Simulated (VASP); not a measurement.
Runs of VASP 6.6.1 on Li2O. The structure is that of space group Fm-3m (No. 225), or close to it. The cells are those of the table. 

| cell | gap on the mesh (eV) | pressure (GPa) | largest force (eV/Å) |
| --- | --- | --- | --- |
| a = 3.368, b = 3.267, c = 3.267 Å, angles 57.9, 59.0, 59.0°, 3 atoms | 4.89 | 0.4 | 0.01 |
| a = 3.287, b = 3.266, c = 3.266 Å, angles 59.6, 59.8, 59.8°, 3 atoms | 4.96 | 0.1 | - |
| a = 3.184, b = 3.267, c = 3.267 Å, angles 61.7, 60.8, 60.8°, 3 atoms | 4.91 | 0.3 | 0.01 |
| a = 3.389, b = 3.267, c = 3.267 Å, angles 57.5, 58.8, 58.8°, 3 atoms | 4.86 | (a) | 0.02 |
| a = 3.307, b = 3.266, c = 3.266 Å, angles 59.2, 59.6, 59.6°, 3 atoms | 4.95 | 0.1 | - |
| a = 3.327, b = 3.266, c = 3.266 Å, angles 58.8, 59.4, 59.4°, 3 atoms | 4.93 | (b) | 0.01 |

Alike in all rows: task single point; level PBE; potentials or basis VASP PAW PBE potentials, release 64 (Li_sv, O); no spin polarisation; k mesh 8 × 8 × 8; cutoff (eV) 750; smearing gaussian 0.05 eV.

**Question.** Fill in the values left out.

**Answer.** (a) 0.6; (b) 0.2.

A k mesh can miss the band edges.

Run times: 6 timed runs behind this (PBE single point; inputs of 3 atoms) needed 44 to 59 s of wall time each (median 56 s), on one MPI rank of Intel Xeon Platinum 8488C (Sapphire Rapids). Launch command: `mpirun -np 1 vasp_std > vasp.out`. The hosts were shared, so the times are rough.
